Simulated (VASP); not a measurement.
# NbMo3S8 (P-6m2) in VASP: single point with PBE

Aim: the single point of NbMo3S8 with PBE.

Program: VASP 6.6.1. These are calculated values, not measurements. Logs are shortened: lines on timing, memory, paths and dates and some standing lists are left out, and cuts for length are marked.

**1. The cell of the first run**

It takes space group P-6m2 (No. 187, hexagonal). The conventional cell has a = 3.226 Å, b = 3.226 Å, c = 28.435 Å, α = 90.00°, β = 90.00°, γ = 120.00°. Within 3.3 Å of Nb (site symmetry -6m2) lie 6 S at 2.46 Å and 6 Nb at 3.23 Å. Within 3.3 Å of Mo (site symmetry 3m) lie 6 S at 2.42 Å and 6 Mo at 3.23 Å. Within 3.3 Å of Mo (site symmetry -6m2) lie 6 S at 2.42 Å and 6 Mo at 3.23 Å. S (site symmetry 3m) has 3 Nb at 2.46 Å and 7 S at 3.21 to 3.23 Å within 3.3 Å. S (site symmetry 3m) has 3 Mo at 2.42 Å and 7 S at 3.10 to 3.23 Å within 3.3 Å. S (site symmetry 3m) has 3 Mo at 2.42 Å and 7 S at 3.10 to 3.23 Å within 3.3 Å. S (site symmetry 3m) has 3 Mo at 2.42 Å and 7 S at 3.10 to 3.23 Å within 3.3 Å.

**2. Single point, PBE**

INCAR reads:

```
SYSTEM = NbMo3S8
ALGO     = Normal         ! electronic algorithm
EDIFF    = 1E-6           ! SCF threshold, eV
ENCUT    = 520            ! plane-wave cutoff, eV
GGA      = PE             ! functional
ISIF     = 2              ! what is computed and relaxed
ISMEAR   = 0              ! smearing method
LASPH    = .True.         ! aspherical terms in the spheres
LCHARG   = .True.         ! write CHGCAR
LELF     = .True.         ! ELF
LREAL    = .False.        ! projectors in reciprocal space
LVHAR    = .True.       
LWAVE    = .False.        ! write WAVECAR
NBANDS   = 64             ! bands
NELM     = 60             ! most SCF steps
PREC     = Accurate       ! precision mode
SIGMA    = 0.1            ! smearing width, eV
```

KPOINTS reads:

```
k-points
0
Gamma
  12 12 2
  0 0 0
```

POSCAR reads:

```
NbMo3S8
1.0
    3.2263457874      0.0000000000      0.0000000000
   -1.6131728937      2.7940974133      0.0000000000
    0.0000000000      0.0000000000     28.4352226664
Nb Mo S
1 3 8
Direct
    0.6666666667      0.3333333333      0.0000000000
    0.3333333333      0.6666666667      0.7564380200
    0.3333333333      0.6666666667      0.2435619800
    0.6666666667      0.3333333333      0.5000000000
    0.3333333333      0.6666666667      0.9436155439
    0.3333333333      0.6666666667      0.4455264897
    0.6666666667      0.3333333333      0.7019660273
    0.6666666667      0.3333333333      0.1891062740
    0.3333333333      0.6666666667      0.0563844561
    0.3333333333      0.6666666667      0.5544735103
    0.6666666667      0.3333333333      0.8108937260
    0.6666666667      0.3333333333      0.2980339727
```

Potentials or basis: VASP PAW PBE potentials, release 64 (Nb_sv, Mo_sv, S).

Command:

```
$ cat potpaw_PBE.64/Nb_sv/POTCAR potpaw_PBE.64/Mo_sv/POTCAR potpaw_PBE.64/S/POTCAR > POTCAR
$ mpirun -np 1 vasp_std > vasp.out
```

OUTCAR:

```text
SYSTEM = NbMo3S8
   EDIFF = 1E-6
   ENCUT = 520
   GGA = PE
   ISIF = 2
   ISMEAR = 0
   LASPH = .True.
   LREAL = .False.
   NELM = 60
   PREC = Accurate

 ion  position               nearest neighbor table
   1  0.667  0.333  0.000-   5 2.46   9 2.46   5 2.46   9 2.46   5 2.46   9 2.46
   2  0.333  0.667  0.756-  11 2.42  11 2.42  11 2.42   7 2.42   7 2.42   7 2.42
   3  0.333  0.667  0.244-   8 2.42   8 2.42   8 2.42  12 2.42  12 2.42  12 2.42
   4  0.667  0.333  0.500-   6 2.42  10 2.42   6 2.42  10 2.42   6 2.42  10 2.42
   5  0.333  0.667  0.944-   1 2.46   1 2.46   1 2.46
   6  0.333  0.667  0.446-   4 2.42   4 2.42   4 2.42
   7  0.667  0.333  0.702-   2 2.42   2 2.42   2 2.42
   8  0.667  0.333  0.189-   3 2.42   3 2.42   3 2.42
   9  0.333  0.667  0.056-   1 2.46   1 2.46   1 2.46
  10  0.333  0.667  0.554-   4 2.42   4 2.42   4 2.42
  11  0.667  0.333  0.811-   2 2.42   2 2.42   2 2.42
  12  0.667  0.333  0.298-   3 2.42   3 2.42   3 2.42

  LATTYP: Found a hexagonal cell.
 ALAT       =     3.2263457874
 C/A-ratio  =     8.8134454706

  Lattice vectors:

 A1 = (   3.2263457874,   0.0000000000,   0.0000000000)
 A2 = (  -1.6131728937,   2.7940974133,   0.0000000000)
 A3 = (   0.0000000000,   0.0000000000,  28.4352226664)

Analysis of symmetry for initial positions (statically):
=====================================================================
 Subroutine PRICEL returns:
 Original cell was already a primitive cell.

 Routine SETGRP: Setting up the symmetry group for a
 hexagonal supercell.

 Subroutine GETGRP returns: Found 12 space group operations
 (whereof 12 operations were pure point group operations)
 out of a pool of 24 trial point group operations.

The static configuration has the point symmetry D_3h.

Analysis of symmetry for dynamics (positions and initial velocities):
=====================================================================
 Subroutine PRICEL returns:
 Original cell was already a primitive cell.

 Routine SETGRP: Setting up the symmetry group for a
 hexagonal supercell.

 Subroutine GETGRP returns: Found 12 space group operations
 (whereof 12 operations were pure point group operations)
 out of a pool of 24 trial point group operations.

The dynamic configuration has the point symmetry D_3h.

 Subroutine INISYM returns: Found 12 space group operations
 (whereof 12 operations are pure point group operations),
 and found     1 'primitive' translations

----------------------------------------------------------------------------------------

[... 127 lines left out ...]
   ISMEAR =     0;   SIGMA  =   0.10  broadening in eV -4-tet -1-fermi 0-gaus
   EFERMI_NEDOS =   21; number of points for ismear=-14 and -15
   IALGO  =     38    algorithm
   IMIX   =      4    mixing-type and parameters
     AMIX     =   0.40;   BMIX     =  1.00
     AMIX_MAG =   1.60;   BMIX_MAG =  1.00
  volume/ion in A,a.u.               =      21.36       144.15
  Fermi-wavevector in a.u.,A,eV,Ry     =   1.208048  2.282880 19.856072  1.459380
  Thomas-Fermi vector in A             =   2.343668
   LORBIT       =      0    0 simple, 1 ext, 2 COOP (PROOUT), +10 PAW based schemes
   GGA     = PE    functional components
   LHFCALC =     F    Hartree Fock is set to
   AEXX    =    0.0000 exact exchange contribution
   IVDW    =     0    specifies the selected vdW correction
   LEPSILON=     F    determine dielectric tensor
   LRPA    =     F    only Hartree local field effects (RPA)
 non-spin polarized calculation
 Gauss-broadening in eV      SIGMA  =   0.10
  energy-cutoff  :      520.00
  volume of cell :      256.34
 maximum number of plane-waves:      6990
 NGX is ok and might be reduce to    24
   NGX = 11   NGY = 11   NGZ =105

 number of electron     103.0000008 magnetization

 Free energy of the ion-electron system (eV)
  ---------------------------------------------------
  ext. energy  EPLUGINS =         0.00000000
  ---------------------------------------------------
  free energy    TOTEN  =       -87.06293297 eV

  energy without entropy =      -87.04947652  energy(sigma->0) =      -87.05620474

 E-fermi :   5.0644     XC(G=0):  -9.6102

 val. band max:        5.0560914849   @ k =   0.4167   0.0833   0.5000
 cond. band min:       5.0707308248   @ k =   0.0000   0.0000   0.5000
 fundamental gap:      0.0146393398
 Fermi energy:         5.0644230157

 k-point     1 :       0.0000    0.0000    0.0000
  band No.  band energies     occupation
      1     -56.1835      2.00000
      2     -56.1486      2.00000
      3     -56.1486      2.00000
      4     -49.7151      2.00000
      5     -30.2959      2.00000
      6     -30.2617      2.00000
[... 1573 lines left out ...]
     62       8.1309      0.00000
     63       8.3127      0.00000

 [... further k-points ...]

 [bands above 63 left out]

------------------------ aborting loop because EDIFF is reached ----------------------------------------

  FORCE on cell =-STRESS in cart. coord.  units (eV):
  Direction    XX          YY          ZZ          XY          YZ          ZX
  --------------------------------------------------------------------------------------
  -------------------------------------------------------------------------------------
  Total       -0.2507224     -0.2507224     -0.2795902     -0.0000000      0.0000000      0.0000000
  in kB       -1.5670923     -1.5670923     -1.7475250     -0.0000000      0.0000000      0.0000000
  external PRESSURE =      -1.6272366 kB  Pullay stress =       0.0000000 kB

 VOLUME and BASIS-vectors are now :
 -----------------------------------------------------------------------------
  energy-cutoff  :      520.00
  volume of cell :      256.34
      direct lattice vectors                 reciprocal lattice vectors
     3.226345787  0.000000000  0.000000000     0.309948178  0.178948664  0.000000000
    -1.613172894  2.794097413  0.000000000     0.000000000  0.357897329  0.000000000
     0.000000000  0.000000000 28.435222666     0.000000000  0.000000000  0.035167651

 POSITION                                       TOTAL-FORCE (eV/Angst)
 -----------------------------------------------------------------------------------
      1.61317      0.93137      0.00000         0.000000     -0.000000     -0.000000
     -0.00000      1.86273     21.50948         0.000000      0.000000     -0.000336
     -0.00000      1.86273      6.92574         0.000000      0.000000      0.000336
      1.61317      0.93137     14.21761         0.000000     -0.000000     -0.000000
     -0.00000      1.86273     26.83192        -0.000000      0.000000      0.037058
     -0.00000      1.86273     12.66864        -0.000000      0.000000      0.011094
      1.61317      0.93137     19.96056        -0.000000     -0.000000      0.009644
      1.61317      0.93137      5.37728        -0.000000      0.000000      0.010055
     -0.00000      1.86273      1.60330        -0.000000      0.000000     -0.037058
     -0.00000      1.86273     15.76658        -0.000000      0.000000     -0.011094
      1.61317      0.93137     23.05794        -0.000000      0.000000     -0.010055
      1.61317      0.93137      8.47466        -0.000000      0.000000     -0.009644
 -----------------------------------------------------------------------------------
    total drift:                               -0.000000      0.000000      0.000000

  FREE ENERGIE OF THE ION-ELECTRON SYSTEM (eV)
  ---------------------------------------------------
  free  energy   TOTEN  =       -87.0629329734 eV

  energy  without entropy=      -87.0494765154  energy(sigma->0) =      -87.05620474
```

OSZICAR:

```text
N       E                     dE             d eps       ncg     rms          rms(c)
DAV:   1     0.976086889470E+03    0.97609E+03   -0.55108E+04  5240   0.149E+03
[... 25 lines left out ...]
DAV:  27    -0.870636384995E+02   -0.14540E-03   -0.71712E-04  5552   0.718E-02    0.603E-02
DAV:  28    -0.870632148922E+02    0.42361E-03   -0.41215E-04  6312   0.810E-02    0.408E-02
DAV:  29    -0.870631010050E+02    0.11389E-03   -0.13428E-04  6488   0.462E-02    0.299E-02
DAV:  30    -0.870629828276E+02    0.11818E-03   -0.11846E-04  7488   0.697E-02    0.202E-02
DAV:  31    -0.870629421075E+02    0.40720E-04   -0.11659E-04  5872   0.427E-02    0.120E-02
DAV:  32    -0.870629349956E+02    0.71119E-05   -0.42952E-05  5280   0.177E-02    0.148E-02
DAV:  33    -0.870629327571E+02    0.22386E-05   -0.68411E-06  5536   0.129E-02    0.130E-02
DAV:  34    -0.870629329734E+02   -0.21634E-06   -0.32035E-06  4664   0.457E-03
   1 F= -.87062933E+02 E0= -.87056205E+02  d E =-.134565E-01
```

stdout:

```text
POSCAR found type information on POSCAR NbMoS
 POSCAR found :  3 types and      12 ions
 scaLAPACK will be used
 LDA part: xc-table for (Slater+PW92), standard interpolation
 POSCAR, INCAR and KPOINTS ok, starting setup
 FFT: planning ... GRIDC
 FFT: planning ... GRID_SOFT
 FFT: planning ... GRID
 WAVECAR not read
 entering main loop
```

Run time: 51 min. Hardware: 1 thread of AMD EPYC 7R13, shared host; peak memory 0.64 GiB.

Results:

| Property | Result |
| --- | --- |
| Free energy | -87.0629 eV |
| Pressure | -0.2 GPa |
| Largest force | 0.037 eV/Å |
| Band gap on the k mesh | zero (an odd number of electrons rules out a gap without spin polarisation) |

Forces on the atoms (eV/Å):
```
Nb   0.000  0.000  0.000
Mo   0.000  0.000  0.000
Mo   0.000  0.000  0.000
Mo   0.000  0.000  0.000
S    0.000  0.000  0.037
S    0.000  0.000  0.011
S    0.000  0.000  0.010
S    0.000  0.000  0.010
S    0.000  0.000 -0.037
S    0.000  0.000 -0.011
S    0.000  0.000 -0.010
S    0.000  0.000 -0.010
```

Levels at points of the mesh, in eV from the Fermi level:
| k point | band 49 | band 50 | band 51 | band 52 | band 53 | band 54 |
| --- | --- | --- | --- | --- | --- | --- |
| (0.00, 0.00, 0.00) | -0.33 | -0.08 | -0.04 | 0.71 | 2.32 | 2.32 |
| (0.50, 0.00, 0.00) | -0.90 | -0.90 | -0.75 | -0.17 | 1.76 | 1.79 |
| (0.00, 0.00, 0.50) | -0.27 | -0.18 | 0.01 | 0.71 | 2.32 | 2.32 |
| (0.50, 0.00, 0.50) | -0.90 | -0.90 | -0.75 | -0.17 | 1.76 | 1.79 |

Caveat: this functional lacks dispersion, which binds layers or chains, so the pressure and a relaxed spacing across them are unreliable.
